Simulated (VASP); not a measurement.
# Li3Sc (P6_3/mmc) in VASP: further runs

Runs on Li3Sc. Level: PBE. Tasks: single point, relaxation of cell and atoms.

All numbers are computed with VASP 6.6.1; they aren't measurements. Logs are shortened: lines on timing, memory, paths and dates and some standing lists are left out, and cuts for length are marked.

**1. The cell of the first run**

The structure is hexagonal, space group P6_3/mmc (No. 194). Conventional cell: a = 6.231 Å, b = 6.231 Å, c = 4.933 Å, α = 90.00°, β = 90.00°, γ = 120.00°. Li (site symmetry mm2) has 8 Li at 3.01 to 3.22 Å and 4 Sc at 3.09 to 3.12 Å within 4.0 Å. Sc (site symmetry -6m2) has 12 Li at 3.09 to 3.12 Å within 4.1 Å.

**2. Single point, PBE**

File INCAR:

```
PREC = Accurate ; ENCUT = 520
EDIFF = 1E-6 ; ISMEAR = 0
SIGMA = 0.1 ; LREAL = False
LASPH = True ; NELM = 100
ALGO = Normal ; ISIF = 2
LWAVE = False ; LCHARG = True
GGA = PE ; LELF = True
LVHAR = True ; NBANDS = 30
```

File KPOINTS:

```
Automatic mesh
0
Gamma
  3 3 4
```

File POSCAR:

```
Li3Sc
1.0
    6.2314559140      0.0000000000      0.0000000000
   -3.1157279570      5.3965991241      0.0000000000
    0.0000000000      0.0000000000      4.9326660000
Li Sc
6 2
Direct
    0.3217400000      0.1608700000      0.7500000000
    0.8391300000      0.1608700000      0.7500000000
    0.8391300000      0.6782600000      0.7500000000
    0.6782600000      0.8391300000      0.2500000000
    0.1608700000      0.8391300000      0.2500000000
    0.1608700000      0.3217400000      0.2500000000
    0.6666666700      0.3333333300      0.2500000000
    0.3333333300      0.6666666700      0.7500000000
```

Potentials or basis: VASP PAW PBE potentials, release 64 (Li_sv, Sc_sv).

The run is started by

```
cat potpaw_PBE.64/Li_sv/POTCAR potpaw_PBE.64/Sc_sv/POTCAR > POTCAR
mpirun -np 1 vasp_std > vasp.out
```

OUTCAR:

```text
PREC = Accurate
   ENCUT = 520
   EDIFF = 1E-6
   ISMEAR = 0
   LREAL = False
   LASPH = True
   NELM = 100
   ISIF = 2
   GGA = PE

 ion  position               nearest neighbor table
   1  0.322  0.161  0.750-
   2  0.839  0.161  0.750-
   3  0.839  0.678  0.750-
   4  0.678  0.839  0.250-
   5  0.161  0.839  0.250-
   6  0.161  0.322  0.250-
   7  0.667  0.333  0.250-
   8  0.333  0.667  0.750-

  LATTYP: Found a hexagonal cell.
 ALAT       =     6.2314559140
 C/A-ratio  =     0.7915752062

  Lattice vectors:

 A1 = (   6.2314559140,   0.0000000000,   0.0000000000)
 A2 = (  -3.1157279570,   5.3965991241,   0.0000000000)
 A3 = (   0.0000000000,   0.0000000000,   4.9326660000)

Analysis of symmetry for initial positions (statically):
=====================================================================
 Subroutine PRICEL returns:
 Original cell was already a primitive cell.

 Routine SETGRP: Setting up the symmetry group for a
 hexagonal supercell.

 Subroutine GETGRP returns: Found 24 space group operations
 (whereof 12 operations were pure point group operations)
 out of a pool of 24 trial point group operations.

The static configuration has the point symmetry D_3d.
 The point group associated with its full space group is D_6h.

Analysis of symmetry for dynamics (positions and initial velocities):
=====================================================================
 Subroutine PRICEL returns:
 Original cell was already a primitive cell.

 Routine SETGRP: Setting up the symmetry group for a
 hexagonal supercell.

 Subroutine GETGRP returns: Found 24 space group operations
 (whereof 12 operations were pure point group operations)
 out of a pool of 24 trial point group operations.

The dynamic configuration has the point symmetry D_3d.
 The point group associated with its full space group is D_6h.

 Subroutine INISYM returns: Found 24 space group operations
 (whereof 12 operations are pure point group operations),
 and found     1 'primitive' translations

----------------------------------------------------------------------------------------

                                     Primitive cell

  volume of cell :     165.8790

  direct lattice vectors                    reciprocal lattice vectors
     6.231455914  0.000000000  0.000000000     0.160476141  0.092650943  0.000000000
    -3.115727957  5.396599124  0.000000000     0.000000000  0.185301887  0.000000000
     0.000000000  0.000000000  4.932666000     0.000000000  0.000000000  0.202730126

  length of vectors
     6.231455914  6.231455914  4.932666000     0.185301887  0.185301887  0.202730126

  position of ions in fractional coordinates (direct lattice)
     0.321740000  0.160870000  0.750000000
     0.839130000  0.160870000  0.750000000
     0.839130000  0.678260000  0.750000000
     0.678260000  0.839130000  0.250000000
     0.160870000  0.839130000  0.250000000
     0.160870000  0.321740000  0.250000000
     0.666666670  0.333333330  0.250000000
     0.333333330  0.666666670  0.750000000

  ion indices of the primitive-cell ions
   primitive index   ion index
                 1           1
                 2           2
                 3           3
                 4           4
                 5           5
                 6           6
                 7           7
                 8           8

----------------------------------------------------------------------------------------

 KPOINTS: Automatic mesh

Automatic generation of k-mesh.
 Grid dimensions read from file:
 generate k-points for:    3    3    4

 Generating k-lattice:

  Cartesian coordinates                     Fractional coordinates (reciprocal lattice)
     0.053492047  0.030883648  0.000000000     0.333333333  0.000000000  0.000000000
     0.000000000  0.061767296  0.000000000     0.000000000  0.333333333  0.000000000
     0.000000000  0.000000000  0.050682532     0.000000000  0.000000000  0.250000000

  Length of vectors
     0.061767296  0.061767296  0.050682532

  Shift w.r.t. Gamma in fractional coordinates (k-lattice)
     0.000000000  0.000000000  0.000000000

 Subroutine IBZKPT returns following result:
 ===========================================

 Found      9 irreducible k-points:

 Following reciprocal coordinates:
            Coordinates               Weight
  0.000000  0.000000  0.000000      1.000000
  0.333333 -0.000000  0.000000      6.000000
  0.333333  0.333333  0.000000      2.000000
  0.000000  0.000000  0.250000      2.000000
  0.333333 -0.000000  0.250000     12.000000
  0.333333  0.333333  0.250000      4.000000
  0.000000  0.000000  0.500000      1.000000
  0.333333 -0.000000  0.500000      6.000000
  0.333333  0.333333  0.500000      2.000000
   k-points           NKPTS =      9   k-points in BZ     NKDIM =      9   number of bands    NBANDS=     30
   number of dos      NEDOS =    301   number of ions     NIONS =      8
   total plane-waves  NPLWV =  92160
   dimension x,y,z NGX =    48 NGY =   48 NGZ =   40
   dimension x,y,z NGXF=    96 NGYF=   96 NGZF=   80
   ions per type =               6   2
   NGX,Y,Z   is equivalent  to a cutoff of  12.81, 12.81, 13.48 a.u.
   NGXF,Y,Z  is equivalent  to a cutoff of  25.61, 25.61, 26.96 a.u.
 SYSTEM =  unknown system
   PREC   = accura    normal or accurate (medium, high low for compatibility)
   ISTART =      0    job   : 0-new  1-cont  2-samecut
   ICHARG =      2    charge: 1-file 2-atom 10-const
   ISPIN  =      1    spin polarized calculation?
   LNONCOLLINEAR =      F non collinear calculations
   LSORBIT =      F    spin-orbit coupling
   LASPH  =      T    aspherical Exc in radial PAW
   ENCUT  =  520.0 eV  38.22 Ry    6.18 a.u.  11.59 11.59  9.17*2*pi/ulx,y,z
   NELM   =    100;   NELMIN=  2; NELMDL= -5     # of ELM steps
   EDIFF  = 0.1E-05   stopping-criterion for ELM
   LREAL  =      F    real-space projection
   EDIFFG = 0.1E-04   stopping-criterion for IOM
   NSW    =      0    number of steps for IOM
   IBRION =     -1    ionic relax: 0-MD 1-quasi-New 2-CG
   NFREE  =      0    steps in history (QN), initial steepest desc. (CG)
   ISIF   =      2    stress and relaxation
   ISYM   =      2    0-nonsym 1-usesym 2-fastsym
   POTIM  = 0.5000    time-step for ionic-motion
   TEBEG  =    0.0;   TEEND  =   0.0 temperature during run
   PSTRESS=    0.0 pullay stress
   NELECT =      40.0000    total number of electrons
   NUPDOWN=      -1.0000    fix difference up-down
   EMIN   =  10.00;   EMAX   =-10.00  energy-range for DOS
   EFERMI =   0.00;   METHOD = LEGACY
   ISMEAR =     0;   SIGMA  =   0.10  broadening in eV -4-tet -1-fermi 0-gaus
   EFERMI_NEDOS =   21; number of points for ismear=-14 and -15
   IALGO  =     38    algorithm
   IMIX   =      4    mixing-type and parameters
     AMIX     =   0.40;   BMIX     =  1.00
     AMIX_MAG =   1.60;   BMIX_MAG =  1.00
  volume/ion in A,a.u.               =      20.73       139.93
  Fermi-wavevector in a.u.,A,eV,Ry     =   1.018977  1.925587 14.127120  1.038314
  Thomas-Fermi vector in A             =   2.152465
   LORBIT       =      0    0 simple, 1 ext, 2 COOP (PROOUT), +10 PAW based schemes
   GGA     = PE    functional components
   LHFCALC =     F    Hartree Fock is set to
   AEXX    =    0.0000 exact exchange contribution
   IVDW    =     0    specifies the selected vdW correction
   LEPSILON=     F    determine dielectric tensor
   LRPA    =     F    only Hartree local field effects (RPA)
 non-spin polarized calculation
 Gauss-broadening in eV      SIGMA  =   0.10
  energy-cutoff  :      520.00
  volume of cell :      165.88
 maximum number of plane-waves:      4554
 NGX is ok and might be reduce to    48

 number of electron      40.0000014 magnetization

 Free energy of the ion-electron system (eV)
  ---------------------------------------------------
  ext. energy  EPLUGINS =         0.00000000
  ---------------------------------------------------
  free energy    TOTEN  =       -22.18018859 eV

  energy without entropy =      -22.13039165  energy(sigma->0) =      -22.15529012

 E-fermi :   1.4876     XC(G=0):  -8.0237

 val. band max:        1.4679504554   @ k =   0.0000   0.0000   0.2500
 cond. band min:       1.5079497758   @ k =   0.3333  -0.0000   0.0000
 fundamental gap:      0.0399993204
 Fermi energy:         1.4876297001

 k-point     1 :       0.0000    0.0000    0.0000
  band No.  band energies     occupation
      1     -48.9244      2.00000
      2     -48.9234      2.00000
      3     -44.3192      2.00000
      4     -44.3073      2.00000
      5     -44.3073      2.00000
      6     -44.3045      2.00000
[... 22 lines left out ...]
     29       2.9367      0.00000
     30       3.2906      0.00000

 k-point     2 :       0.3333   -0.0000    0.0000
  band No.  band energies     occupation
      1     -48.9242      2.00000
      2     -48.9236      2.00000
      3     -44.3178      2.00000
      4     -44.3090      2.00000
      5     -44.3074      2.00000
      6     -44.3034      2.00000
[... 22 lines left out ...]
     29       3.5665      0.00000
     30       4.3431      0.00000

 k-point     3 :       0.3333    0.3333    0.0000
  band No.  band energies     occupation
      1     -48.9239      2.00000
      2     -48.9239      2.00000
      3     -44.3169      2.00000
      4     -44.3089      2.00000
      5     -44.3089      2.00000
      6     -44.3019      2.00000
[... 187 lines left out ...]
     29       3.6099      0.00000
     30       3.6141      0.00000

 k-point     9 :       0.3333    0.3333    0.5000
  band No.  band energies     occupation
      1     -48.9239      2.00000
      2     -48.9239      2.00000
      3     -44.3094      2.00000
      4     -44.3094      2.00000
      5     -44.3063      2.00000
      6     -44.3063      2.00000
[... 22 lines left out ...]
     29       3.3388      0.00000
     30       3.3388      0.00000

------------------------ aborting loop because EDIFF is reached ----------------------------------------

  FORCE on cell =-STRESS in cart. coord.  units (eV):
  Direction    XX          YY          ZZ          XY          YZ          ZX
  --------------------------------------------------------------------------------------
  -------------------------------------------------------------------------------------
  Total        0.1688757      0.1688757     -0.2161170      0.0000000      0.0000000     -0.0000000
  in kB        1.6311216      1.6311216     -2.0874122      0.0000000      0.0000000     -0.0000000
  external PRESSURE =       0.3916103 kB  Pullay stress =       0.0000000 kB

 VOLUME and BASIS-vectors are now :
 -----------------------------------------------------------------------------
  energy-cutoff  :      520.00
  volume of cell :      165.88
      direct lattice vectors                 reciprocal lattice vectors
     6.231455914  0.000000000  0.000000000     0.160476141  0.092650943  0.000000000
    -3.115727957  5.396599124  0.000000000     0.000000000  0.185301887  0.000000000
     0.000000000  0.000000000  4.932666000     0.000000000  0.000000000  0.202730126

 POSITION                                       TOTAL-FORCE (eV/Angst)
 -----------------------------------------------------------------------------------
      1.50368      0.86815      3.69950        -0.007634     -0.004408      0.000000
      4.72777      0.86815      3.69950         0.007634     -0.004408      0.000000
      3.11573      3.66030      3.69950        -0.000000      0.008815     -0.000000
      1.61205      4.52845      1.23317         0.007634      0.004408      0.000000
     -1.61205      4.52845      1.23317        -0.007634      0.004408     -0.000000
      0.00000      1.73630      1.23317         0.000000     -0.008815      0.000000
      3.11573      1.79887      1.23317        -0.000000      0.000000      0.000000
     -0.00000      3.59773      3.69950         0.000000     -0.000000      0.000000
 -----------------------------------------------------------------------------------
    total drift:                               -0.000022      0.000013     -0.000000

  FREE ENERGIE OF THE ION-ELECTRON SYSTEM (eV)
  ---------------------------------------------------
  free  energy   TOTEN  =       -22.1801885938 eV

  energy  without entropy=      -22.1303916509  energy(sigma->0) =      -22.15529012
```

Run time: 86 s. Hardware: 1 thread of Oxide Virtual Turin-like, shared host; peak memory 0.25 GiB.

Results:

| Property | Result |
| --- | --- |
| Free energy | -22.1802 eV |
| Largest force | 0.009 eV/Å |
| Band gap on the k mesh | zero (bands 20 and 21 overlap by 0.28 eV) |

Forces in eV/Å, atoms in the order of the input:
```
Li  -0.008 -0.004  0.000
Li   0.008 -0.004  0.000
Li   0.000  0.009  0.000
Li   0.008  0.004  0.000
Li  -0.008  0.004  0.000
Li   0.000 -0.009  0.000
Sc   0.000  0.000  0.000
Sc   0.000  0.000  0.000
```

Caveat: the k points lie up to 0.39 Å⁻¹ apart; the cutoff is under 1.25 times the usual one of these potentials, so pressure, stress and relaxed cells hold a basis-set (Pulay) error.

**3. Relaxation of cell and atoms, PBE**

File INCAR:

```
SYSTEM = Li3Sc
  ALGO = Fast
  EDIFF = 1E-6
  EDIFFG = -0.01
  ENCUT = 600
  GGA = PE
  IBRION = 2
  ISIF = 3
  ISMEAR = 0
  LASPH = .True.
  LCHARG = .False.
  LREAL = .False.
  LWAVE = .False.
  NELM = 60
  NSW = 100
  PREC = Accurate
  SIGMA = 0.1
```

File KPOINTS:

```
k-points
0
Gamma
  6 6 8
  0 0 0
```

POSCAR is that of step 2.

Potentials or basis: VASP PAW PBE potentials, release 64 (Li_sv, Sc_sv).

The run is started by

```
cat potpaw_PBE.64/Li_sv/POTCAR potpaw_PBE.64/Sc_sv/POTCAR > POTCAR
mpirun -np 1 vasp_std > vasp.out
```

Wall time 61 min (1 thread of Oxide Virtual Turin-like, shared host); peak memory 0.39 GiB.

The run converged. Its results:

| Quantity | Value |
| --- | --- |
| Free energy | -22.2154 eV |
| Relaxed volume | 20.69 Å³/atom |
| Relaxed cell | a = 6.208 Å, b = 6.208 Å, c = 4.959 Å, α = 90.00°, β = 90.00°, γ = 120.00° |
| Space group after relaxing (to 0.1 Å) | P6_3/mmc (No. 194) |
| Energy gained by relaxing | 0.3 meV/atom |
| Ionic steps | 5 |
| Pressure after relaxing | 0.0 GPa |
| Largest force after relaxing | 0.010 eV/Å |
| Band gap on the k mesh | zero (bands 20 and 21 overlap by 0.47 eV) |

Forces in eV/Å, atoms in the order of the input:
```
Li   0.009  0.005  0.000
Li  -0.009  0.005  0.000
Li   0.000 -0.010  0.000
Li  -0.009 -0.005  0.000
Li   0.009 -0.005  0.000
Li   0.000  0.010  0.000
Sc   0.000  0.000  0.000
Sc   0.000  0.000  0.000
```

Step by step:
| step | energy change (eV) | largest force (eV/Å) | pressure (GPa) | volume (Å³) |
| --- | --- | --- | --- | --- |
| 1 | 0.0000 | 0.0264 | -0.09 | 165.88 |
| 2 | -0.0013 | 0.0238 | -0.05 | 165.61 |
| 3 | -0.0021 | 0.0179 | 0.09 | 164.80 |
| 4 | -0.0024 | 0.0148 | 0.03 | 165.07 |
| 5 | -0.0027 | 0.0099 | -0.04 | 165.50 |

Final structure:
```yaml
crystal:
  lattice:
    - [6.20790, 0.00000, 0.00000]
    - [-3.10395, 5.37620, 0.00000]
    - [0.00000, 0.00000, 4.95882]
  atoms:
    - { symbol: Li, position: [0.32377, 0.16188, 0.75000] }
    - { symbol: Li, position: [0.83812, 0.16188, 0.75000] }
    - { symbol: Li, position: [0.83812, 0.67623, 0.75000] }
    - { symbol: Li, position: [0.67623, 0.83812, 0.25000] }
    - { symbol: Li, position: [0.16188, 0.83812, 0.25000] }
    - { symbol: Li, position: [0.16188, 0.32377, 0.25000] }
    - { symbol: Sc, position: [0.66667, 0.33333, 0.25000] }
    - { symbol: Sc, position: [0.33333, 0.66667, 0.75000] }
```

Levels at points of the mesh, in eV from the Fermi level:
```tsv
k point	band 16	band 17	band 18	band 19	band 20	band 21	band 22	band 23	band 24	band 25
(0.00, 0.00, 0.00)	-0.53	-0.52	-0.34	-0.34	-0.17	-0.17	0.19	0.59	0.59	1.17
(0.50, 0.00, 0.00)	-2.76	-1.44	-0.58	-0.11	0.24	0.27	0.30	0.34	0.67	0.88
(0.00, 0.00, 0.50)	-2.78	-0.05	-0.05	-0.05	-0.05	0.49	0.49	0.49	0.49	0.80
(0.50, 0.00, 0.50)	-2.12	-1.41	-1.41	-0.30	-0.30	-0.23	-0.23	0.54	0.54	1.28
```

Caveat: the cutoff is under 1.25 times the usual one of these potentials, so pressure, stress and relaxed cells hold a basis-set (Pulay) error.

The gap in the log of VASP goes by the Fermi energy; the results here count the filled bands.